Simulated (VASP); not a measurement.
Input of a VASP 6.6.1 run:

The input INCAR:

```
SYSTEM = Sr2Hf3O8
ALGO = Normal
DIPOL = 0.5 0.5 0.500
EDIFF = 1E-6
ENCUT = 520
GGA = PS
GGA_COMPAT = .FALSE.
IDIPOL = 3
ISIF = 2
ISMEAR = 0
LASPH = .TRUE.
LCHARG = .FALSE.
LDIPOL = .TRUE.
LREAL = .FALSE.
LWAVE = .FALSE.
NBANDS = 61
NELM = 120
NELMDL = -8
PREC = Accurate
SIGMA = 0.03
```

Contents of KPOINTS:

```
k-points
0
G
  6 6 1
  0 0 0
```

POSCAR

```
Sr2Hf3O8
1.0
    4.1063486652      0.0000000000      0.0000000000
    0.0000000000      4.1063486652      0.0000000000
    0.0000000000      0.0000000000     22.2126973304
Hf O Sr
3 8 2
Direct
    0.5000000000      0.5000000000      0.3204006772
    0.5000000000      0.5000000000      0.5000000003
    0.5000000000      0.5000000000      0.6795993233
    0.0000000000      0.5000000000      0.3199382844
    0.5000000000      0.0000000000      0.3199382844
    0.5000000000      0.5000000000      0.4074422826
    0.0000000000      0.5000000000      0.4999999993
    0.5000000000      0.0000000000      0.4999999993
    0.5000000000      0.5000000000      0.5925577174
    0.0000000000      0.5000000000      0.6800617151
    0.5000000000      0.0000000000      0.6800617151
    0.0000000000      0.0000000000      0.4022966548
    0.0000000000      0.0000000000      0.5977033469
```

Potentials or basis: VASP PAW PBE potentials, release 64 (Hf_pv, O, Sr_sv).

Run with:

```bash
$ cat potpaw_PBE.64/Hf_pv/POTCAR potpaw_PBE.64/O/POTCAR potpaw_PBE.64/Sr_sv/POTCAR > POTCAR
$ mpirun -np 1 vasp_std > vasp.out
```

(1) Estimate the band gap on the k mesh.

(2) Predict the largest force.

## Answers

(1) 3.22 eV (least direct gap 3.75 eV).

(2) 0.129 eV/Å.

Caveat: the PAW data sets were made with another functional, which shifts forces and pressure a little; spin-orbit coupling is left out, which moves the levels of the heavy elements.

Run time: the PBEsol single point behind this (13 atoms in its input) took 9.4 min on one MPI rank of virtual AMD Turin. The host was shared, so the time is rough.
